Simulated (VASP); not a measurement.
Zn2S:

```
Zn S
1.0
     3.65895    0.00000    0.00000
    -1.82948    3.16875    0.00000
     0.00000    0.00000    3.69530
Zn S
2 1
Direct
  0.33333 0.66667 0.50000
  0.66667 0.33333 0.50000
  0.00000 0.00000 0.00000
```

The cell was generated, and may not be a known phase.

| Property | Result |
| --- | --- |
| Program | VASP 6.6.1 |
| Task | relaxation of cell and atoms |
| Functional | PBE |
| Potentials or basis | VASP PAW PBE potentials, release 64 (Zn, S) |
| Cutoff | 500 eV |
| k mesh | 6 × 6 × 5 |
| Occupations | gaussian, width 0.2 eV |
| Spin | no spin polarisation |

At the start: pressure 33.7 GPa; volume 14.28 Å³/atom.

**Question.** Where does the relaxation end?

**Answer.** Over 9 steps the energy falls by 496.1 meV/atom and the volume is 18.17 Å³/atom (+27.2 %); space group P6/mmm (No. 191, to 0.1 Å) before and after.

The path:
| step | energy change (eV) | largest force (eV/Å) | pressure (GPa) | volume (Å³) |
| --- | --- | --- | --- | --- |
| 1 | 0.0000 | 0.0000 | 33.68 | 42.84 |
| 2 | -1.2830 | 0.0000 | -6.04 | 63.83 |
| 3 | -1.4291 | 0.0000 | -0.57 | 56.46 |
| 4 | -1.4302 | 0.0000 | -1.27 | 57.13 |
| 5 | -1.4302 | 0.0000 | -0.95 | 56.83 |
| 6 | -1.4591 | 0.0000 | -0.54 | 55.94 |
| 7 | -1.4844 | 0.0000 | 0.26 | 54.48 |
| 8 | -1.4872 | 0.0000 | 0.68 | 53.80 |
| 9 | -1.4883 | 0.0000 | -0.24 | 54.52 |

Final structure:
```xyz
3
Lattice="4.2387 0.0000 0.0000 -2.1193 3.6708 0.0000 0.0000 0.0000 3.5039" Properties=species:S:1:pos:R:3 pbc="T T T"
Zn    0.0000    2.4472    1.7519
Zn    2.1193    1.2236    1.7519
S     0.0000    0.0000    0.0000
```

Caveat: the volume moved by over 15 % at a fixed basis, so the end points are rough.

Cost: the PBE cell relaxation behind this (3 atoms in its input) needed 97 s on one MPI rank of Intel Xeon 8259CL. Command: `mpirun -np 1 vasp_std > vasp.out`. The host was shared, so the time is rough.
